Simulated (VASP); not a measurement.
Set up this calculation in VASP 6.6.1, as the native input.

```yaml
Task: single point
Functional: PBE
Potentials_or_basis: VASP PAW PBE potentials, release 64 (Se)
Cutoff: 500 eV
k_mesh: 8 × 8 × 6
Occupations: fermi-dirac, width 0.01 eV
Spin: no spin polarisation
Dipole_correction: no
Further_INCAR_settings: ALGO = Normal; EDIFF = 1e-06; NBANDS = 16
```

The structure of Se lies in POSCAR:

```
Se
1.0
    4.5203796332      0.0000000000      0.0000000000
   -2.2601898166      3.9147635971      0.0000000000
    0.0000000000      0.0000000000      5.0453124951
Se
3
Direct
    0.2189274285      0.0000000000      0.3333333333
    1.0000000000      0.2189274285      0.6666666667
    0.7810725715      0.7810725715      0.0000000000
```

The input as run:

INCAR

```
SYSTEM = Se
PREC = Accurate
ENCUT = 500
EDIFF = 1E-6
ISMEAR = -1
SIGMA = 0.01
LREAL = .FALSE.
LASPH = .TRUE.
NELM = 120
ALGO = Normal
ISIF = 2
LWAVE = .FALSE.
LCHARG = .FALSE.
GGA = PE
NBANDS = 16
GGA_COMPAT = .FALSE.
```

KPOINTS

```
Automatic mesh
0
G
  8 8 6
  0 0 0
```

Potentials or basis: VASP PAW PBE potentials, release 64 (Se).

The run is started by

```bash
$ cat potpaw_PBE.64/Se/POTCAR > POTCAR
$ mpirun -np 1 vasp_std > vasp.out
```

It gave:

| Item | Value |
| --- | --- |
| Pressure | 0.1 GPa |
| Largest force | 0.023 eV/Å |
| Band gap on the k mesh | 1.13 eV (least direct gap 1.22 eV) |

Run time: 61 s on 1 thread of Intel Xeon 8481C, on a shared host, peak memory 0.23 GiB.
